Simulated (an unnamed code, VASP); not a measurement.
# Be3Te4 in VASP and in the unnamed code

INCAR

```
SYSTEM = Be3Te4
PREC = Accurate
ENCUT = 600
EDIFF = 1E-6
ISMEAR = 0
SIGMA = 0.2
LREAL = .FALSE.
LASPH = .TRUE.
NELM = 60
ALGO = Normal
ISIF = 3
LWAVE = .FALSE.
LCHARG = .FALSE.
GGA = PE
IBRION = 2
NSW = 80
EDIFFG = -0.025
```

File KPOINTS:

```
Automatic mesh
0
G
  4 4 4
  0 0 0
```

Contents of POSCAR:

```
Be3Te4
1.0
    5.4588697089     -0.0710821871      0.0023247540
   -0.0710821871      5.4515500369     -0.0060126483
   -2.6913430377     -2.6968310106      5.9084754571
Be Te
3 4
Direct
    0.7776144458      0.2295379365      0.4851744573
    0.2232479822      0.7863364144      0.5205148497
    0.4928427037      0.4992872635     -0.0042459572
    0.9069590271      0.3532688092      0.2506564320
    0.3756112437      0.8779599427      0.2406675280
    0.1001160425      0.0921884590      0.7273473480
    0.6236085550      0.6614211747      0.7798853421
```

Input for the unnamed code:

```yaml
crystal:
  lattice:
    - [5.4588697089, -0.0710821871, 0.002324754]
    - [-0.0710821871, 5.4515500369, -0.0060126483]
    - [-2.6913430377, -2.6968310106, 5.9084754571]
  atoms:
    - { symbol: Be, position: [0.7776144458, 0.2295379365, 0.4851744573] }
    - { symbol: Be, position: [0.2232479822, 0.7863364144, 0.5205148497] }
    - { symbol: Be, position: [0.4928427037, 0.4992872635, -0.0042459572] }
    - { symbol: Te, position: [0.9069590271, 0.3532688092, 0.250656432] }
    - { symbol: Te, position: [0.3756112437, 0.8779599427, 0.240667528] }
    - { symbol: Te, position: [0.1001160425, 0.092188459, 0.727347348] }
    - { symbol: Te, position: [0.623608555, 0.6614211747, 0.7798853421] }
basis:
  ecutwfc: 420
kpoints:
  mp_grid: { grid: [4, 4, 4] }
hamiltonian:
  xc: pbe
scf:
  occupations: { method: gaussian, width: 0.2 }
  lower_state_search: "off"
output:
  forces: true
  stress: true
  eigenvalues: true
relax:
  adjacent_minimum: "off"
  f_tol: 0.025
  max_steps: 60
  cell: { stress_tol: 0.25 }
```

Change from the starting cell: cell x1, atoms moved at random (sigma 0.1 Å) and cell strained at random (1.5 %), then relaxed without symmetry.

Alike in both runs: task relaxation of cell and atoms; functional PBE; k mesh 4 × 4 × 4; occupations gaussian, width 0.2 eV; no spin polarisation.

|  | VASP | unnamed code |
| --- | --- | --- |
| version | VASP 6.6.1 | unnamed code |
| potentials or method | VASP PAW PBE potentials, release 64 (Be, Te) | scalar-relativistic, plane waves, PAW |
| plane-wave cutoff (eV) | 600 | 420 |
| valence electrons in the cell | 30 | 70 |

The unnamed code gave:

| Property | Result |
| --- | --- |
| gap on the k mesh at the Fermi level, each at its own relaxed structure (eV) | none |
| relaxed volume (Å³/atom) | 24.73 |
| relaxed length of the cell vector where the two differ most in proportion (Å) | 5.471 |

Q: Estimate VASP's values.

A: gap on the k mesh at the Fermi level, each at its own relaxed structure (eV): none; relaxed volume (Å³/atom): 24.76; relaxed length of the cell vector where the two differ most in proportion (Å): 5.487.

A gap of «none» marks a metal or a gap that the smearing closes. VASP's potentials hold 30 valence electrons a cell and the unnamed code's 70, so a difference there can come from the potentials and not from the codes.

Spin-orbit coupling is off throughout.

Time and hardware:

|  | VASP | unnamed code |
| --- | --- | --- |
| wall time | not given | 124 s |
| run on | 1 core | 1 thread |
| processor | Intel Xeon Platinum 8259CL (Skylake/Cascade Lake) | AMD EPYC 7R43 (Zen 3) |
| launch command | `mpirun -np 1 vasp_std > vasp.out` | `dft run input.yaml --threads 1 --pin off --max-ram 2560MiB --backend cpu --events-out ev --progress --plain --runs-dir out` |

Each time is that of a single run on a shared host, so it is rough. The unnamed code's time covers its whole relaxation, of 5 steps. The unnamed code was a development build.
